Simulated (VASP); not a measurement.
# SiS3: single point with r2SCAN

SiS3:

```
CELL_PARAMETERS angstrom
4.08035 0.00000 0.00000
0.00000 4.08035 0.00000
0.00000 0.00000 4.08035
ATOMIC_POSITIONS crystal
Si 0.00000 0.00000 0.00000
S 0.00000 0.50000 0.50000
S 0.50000 0.00000 0.50000
S 0.50000 0.50000 0.00000
```

```yaml
Program: VASP 6.6.1
Task: single point
Functional: r2SCAN
Potentials_or_basis: VASP PAW PBE potentials, release 64 (Si, S)
Cutoff: 520 eV
k_mesh: 4 × 4 × 4
Occupations: gaussian, width 0.1 eV
Spin: no spin polarisation
Dipole_correction: no
Further_INCAR_settings: ALGO = Normal; EDIFF = 1e-07; NBANDS = 19
```

```yaml
Pressure: -0.2 GPa
Band_gap_on_the_k_mesh: zero (bands 11 and 12 overlap by 1.79 eV)
```

Levels at points of the mesh, in eV from the Fermi level:
| k point | band 7 | band 8 | band 9 | band 10 | band 11 | band 12 | band 13 | band 14 | band 15 | band 16 |
| --- | --- | --- | --- | --- | --- | --- | --- | --- | --- | --- |
| (0.00, 0.00, 0.00) | -5.60 | -1.14 | -1.14 | -1.14 | 0.38 | 0.38 | 0.38 | 5.46 | 5.46 | 5.54 |
| (0.50, 0.00, 0.00) | -3.76 | -3.76 | -2.73 | -2.09 | 0.45 | 0.45 | 0.45 | 1.26 | 3.30 | 3.30 |
| (0.50, 0.50, 0.00) | -3.54 | -2.86 | -2.86 | -2.71 | -1.75 | 0.26 | 1.34 | 1.42 | 4.49 | 4.49 |
| (0.50, 0.50, 0.50) | -7.01 | -7.00 | 1.52 | 1.52 | 1.52 | 1.60 | 1.60 | 5.71 | 5.71 | 5.71 |

It took 33 s on 1 thread of Intel(R) Xeon(R) 6975P-C (Granite Rapids), with other jobs on the host, peak memory 0.16 GiB.

Caveat: the k points lie up to 0.38 Å⁻¹ apart, too coarse for converged energies and pressures of a metal; the PAW data sets were made with another functional, which shifts forces and pressure a little.
